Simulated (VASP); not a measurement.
# Cu (P1) in VASP: single point with LDA

Aim: the single point of Cu with LDA.

Program: VASP 6.6.1. These are calculated values, not measurements. Logs are shortened: lines on timing, memory, paths and dates and some standing lists are left out, and cuts for length are marked.

### 1 The cell of the first run

The typed cell holds 7 atoms: a = 4.922 Å, b = 4.922 Å, c = 4.922 Å, α = 108.22°, β = 108.22°, γ = 112.01°.

### 2 Single point, LDA

Input file INCAR:

```
ALGO = Normal
EDIFF = 1E-6
ENCUT = 520
GGA = CA
GGA_COMPAT = F
ISIF = 2
ISMEAR = 0
LASPH = T
LCHARG = F
LREAL = F
LWAVE = F
NBANDS = 48
NELM = 120
PREC = Accurate
SIGMA = 0.05
```

Input file KPOINTS:

```
Automatic mesh
0
Gamma
  2 2 2
  0.5 0.5 0.5
```

Input file POSCAR:

```
Cu
1.0
   -2.8855860000      2.8855860000      2.7521620000
    2.8855860000     -2.8855860000      2.7521620000
    2.8855860000      2.8855860000     -2.7521620000
Cu
7
Direct
   -0.0284365334     -0.0285462165      0.3498490428
    0.0241302999      0.5089091282      0.0408932536
    0.0275878899      0.5229896904      0.5396690655
    0.5093094212      0.0248736775      0.0409039966
    0.5227604033      0.0271503262      0.5393713790
    0.4568553297      0.4570518236     -0.0975202264
    0.4877928866      0.4875710945      0.4201666490
```

Potentials or basis: VASP PAW LDA potentials, release 64 (Cu).

Command:

```bash
> cat potpaw_LDA.64/Cu/POTCAR > POTCAR
> mpirun -np 1 vasp_std > vasp.out
```

OUTCAR:

```text
EDIFF = 1E-6
   ENCUT = 520
   GGA = CA
   ISIF = 2
   ISMEAR = 0
   LASPH = T
   LREAL = F
   NELM = 120
   PREC = Accurate

 ion  position               nearest neighbor table
   1  0.972  0.971  0.350-   6 2.43   5 2.45   3 2.45   2 2.47   4 2.47   6 2.53   7 2.66   3 2.72
                             5 2.72
   2  0.024  0.509  0.041-   3 2.43   5 2.44   1 2.47   5 2.49   3 2.49   6 2.50   7 2.52   6 2.55
                             4 2.75   4 2.76
   3  0.028  0.523  0.540-   2 2.43   4 2.44   1 2.45   7 2.46   4 2.49   2 2.49   6 2.51   7 2.56
                             1 2.72   5 2.75   5 2.75
   4  0.509  0.025  0.041-   5 2.43   3 2.44   1 2.47   3 2.49   5 2.49   6 2.50   7 2.52   6 2.55
                             2 2.75   2 2.76
   5  0.523  0.027  0.539-   4 2.43   2 2.44   1 2.45   7 2.46   2 2.49   4 2.49   6 2.51   7 2.56
                             1 2.72   3 2.75   3 2.75
   6  0.457  0.457  0.902-   1 2.43   7 2.46   7 2.47   4 2.50   2 2.50   3 2.51   5 2.51   1 2.53
                             2 2.55   4 2.55
   7  0.488  0.488  0.420-   6 2.46   3 2.46   5 2.46   6 2.47   4 2.52   2 2.52   5 2.56   3 2.56
                             1 2.66

  LATTYP: Found a body centered tetragonal cell.
 ALAT       =     5.7711720000
 C/A-ratio  =     0.9537619049

  Lattice vectors:

 A1 = (  -2.8855860000,   2.8855860000,   2.7521620000)
 A2 = (   2.8855860000,  -2.8855860000,   2.7521620000)
 A3 = (   2.8855860000,   2.8855860000,  -2.7521620000)

Analysis of symmetry for initial positions (statically):
=====================================================================
 Subroutine PRICEL returns:
 Original cell was already a primitive cell.

 Routine SETGRP: Setting up the symmetry group for a
 body centered tetragonal supercell.

 Subroutine GETGRP returns: Found  1 space group operations
 (whereof  1 operations were pure point group operations)
 out of a pool of 16 trial point group operations.

The static configuration has the point symmetry C_1 .

Analysis of symmetry for dynamics (positions and initial velocities):
=====================================================================
 Subroutine PRICEL returns:
 Original cell was already a primitive cell.

 Routine SETGRP: Setting up the symmetry group for a
 body centered tetragonal supercell.

 Subroutine GETGRP returns: Found  1 space group operations
 (whereof  1 operations were pure point group operations)
 out of a pool of 16 trial point group operations.

[... 93 lines left out ...]
   IBRION =     -1    ionic relax: 0-MD 1-quasi-New 2-CG
   NFREE  =      0    steps in history (QN), initial steepest desc. (CG)
   ISIF   =      2    stress and relaxation
   ISYM   =      2    0-nonsym 1-usesym 2-fastsym
   POTIM  = 0.5000    time-step for ionic-motion
   TEBEG  =    0.0;   TEEND  =   0.0 temperature during run
   PSTRESS=    0.0 pullay stress
   NELECT =      77.0000    total number of electrons
   NUPDOWN=      -1.0000    fix difference up-down
   EMIN   =  10.00;   EMAX   =-10.00  energy-range for DOS
   EFERMI =   0.00;   METHOD = LEGACY
   ISMEAR =     0;   SIGMA  =   0.05  broadening in eV -4-tet -1-fermi 0-gaus
   EFERMI_NEDOS =   21; number of points for ismear=-14 and -15
   IALGO  =     38    algorithm
   IMIX   =      4    mixing-type and parameters
     AMIX     =   0.40;   BMIX     =  1.00
     AMIX_MAG =   1.60;   BMIX_MAG =  1.00
  volume/ion in A,a.u.               =      13.09        88.37
  Fermi-wavevector in a.u.,A,eV,Ry     =   1.544677  2.919017 32.463876  2.386028
  Thomas-Fermi vector in A             =   2.650164
   LORBIT       =      0    0 simple, 1 ext, 2 COOP (PROOUT), +10 PAW based schemes
   GGA     = CA    functional components
   LHFCALC =     F    Hartree Fock is set to
   AEXX    =    0.0000 exact exchange contribution
   IVDW    =     0    specifies the selected vdW correction
   LEPSILON=     F    determine dielectric tensor
   LRPA    =     F    only Hartree local field effects (RPA)
 non-spin polarized calculation
 Gauss-broadening in eV      SIGMA  =   0.05
  energy-cutoff  :      520.00
  volume of cell :       91.66
 maximum number of plane-waves:      2476
 NGX is ok and might be reduce to    40

 number of electron      77.0000003 magnetization

 Free energy of the ion-electron system (eV)
  ---------------------------------------------------
  ext. energy  EPLUGINS =         0.00000000
  ---------------------------------------------------
  free energy    TOTEN  =       -30.82650695 eV

  energy without entropy =      -30.82584294  energy(sigma->0) =      -30.82617494

 E-fermi :   5.5718     XC(G=0): -12.3855

 val. band max:        5.4838351379   @ k =  -0.2500  -0.2500   0.2500
 cond. band min:       5.6679843316   @ k =   0.2500  -0.2500   0.2500
 fundamental gap:      0.1841491936
 Fermi energy:         5.5718133459

 k-point     1 :       0.2500    0.2500    0.2500
  band No.  band energies     occupation
      1       0.2678      2.00000
      2       0.3125      2.00000
      3       0.3546      2.00000
      4       1.4379      2.00000
      5       2.0410      2.00000
      6       2.0958      2.00000
[... 193 lines left out ...]
     47      15.1779      0.00000
     48      15.2344      0.00000

------------------------ aborting loop because EDIFF is reached ----------------------------------------

  FORCE on cell =-STRESS in cart. coord.  units (eV):
  Direction    XX          YY          ZZ          XY          YZ          ZX
  --------------------------------------------------------------------------------------
  -------------------------------------------------------------------------------------
  Total       -1.8807422     -1.8842935    -12.3003146      1.3610777      0.3979078      0.4000913
  in kB      -32.8728848    -32.9349574   -214.9932232     23.7898371      6.9549022      6.9930673
  external PRESSURE =     -93.6003551 kB  Pullay stress =       0.0000000 kB

 VOLUME and BASIS-vectors are now :
 -----------------------------------------------------------------------------
  energy-cutoff  :      520.00
  volume of cell :       91.66
      direct lattice vectors                 reciprocal lattice vectors
    -2.885586000  2.885586000  2.752162000     0.000000000  0.173275030  0.181675352
     2.885586000 -2.885586000  2.752162000     0.173275030  0.000000000  0.181675352
     2.885586000  2.885586000 -2.752162000     0.173275030  0.173275030  0.000000000

 POSITION                                       TOTAL-FORCE (eV/Angst)
 -----------------------------------------------------------------------------------
      1.00920      1.00984      4.38466         0.239900      0.233573     -0.297442
      1.51687     -1.28087      1.35447        -0.010616     -0.074336      0.081529
      2.98679      0.12774      0.03002        -0.001436     -0.077772      0.080933
     -1.27985      1.51591      1.35758        -0.079076     -0.002254      0.075405
      0.12628      2.98653      0.02901        -0.078330     -0.002610      0.084586
      2.60475      2.60362      0.03145        -0.027659     -0.028836      0.010268
      1.21179      1.21307      1.52799        -0.042784     -0.047766     -0.035279
 -----------------------------------------------------------------------------------
    total drift:                               -0.000370     -0.000297     -0.001244

  FREE ENERGIE OF THE ION-ELECTRON SYSTEM (eV)
  ---------------------------------------------------
  free  energy   TOTEN  =       -30.8265069493 eV

  energy  without entropy=      -30.8258429379  energy(sigma->0) =      -30.82617494
```

It took 24 s on 1 thread of Intel Xeon 8481C, shared host; peak memory 0.19 GiB.

Results:

```yaml
Free_energy: -30.8265 eV
Pressure: -9.4 GPa
Largest_force: 0.448 eV/Å
Band_gap_on_the_k_mesh: zero (an odd number of electrons rules out a gap without spin polarisation)
```

Forces on the atoms (eV/Å):
```
Cu   0.240  0.234 -0.297
Cu  -0.011 -0.074  0.082
Cu  -0.001 -0.078  0.081
Cu  -0.079 -0.002  0.075
Cu  -0.078 -0.003  0.085
Cu  -0.028 -0.029  0.010
Cu  -0.043 -0.048 -0.035
```

Stress tensor (GPa, compression positive):
```
 -3.29   2.38   0.70
  2.38  -3.29   0.70
  0.70   0.70 -21.50
```

Levels at points of the mesh, in eV from the Fermi level:
```tsv
k point	band 34	band 35	band 36	band 37	band 38	band 39	band 40	band 41	band 42	band 43
(0.25, 0.25, 0.25)	-1.08	-1.01	-1.00	-0.93	-0.91	-0.71	4.67	5.07	5.50	6.16
```

Caveat: the k points lie up to 0.79 Å⁻¹ apart, too coarse for converged energies and pressures of a metal.

The gap in the log of VASP goes by the Fermi energy; the results here count the filled bands.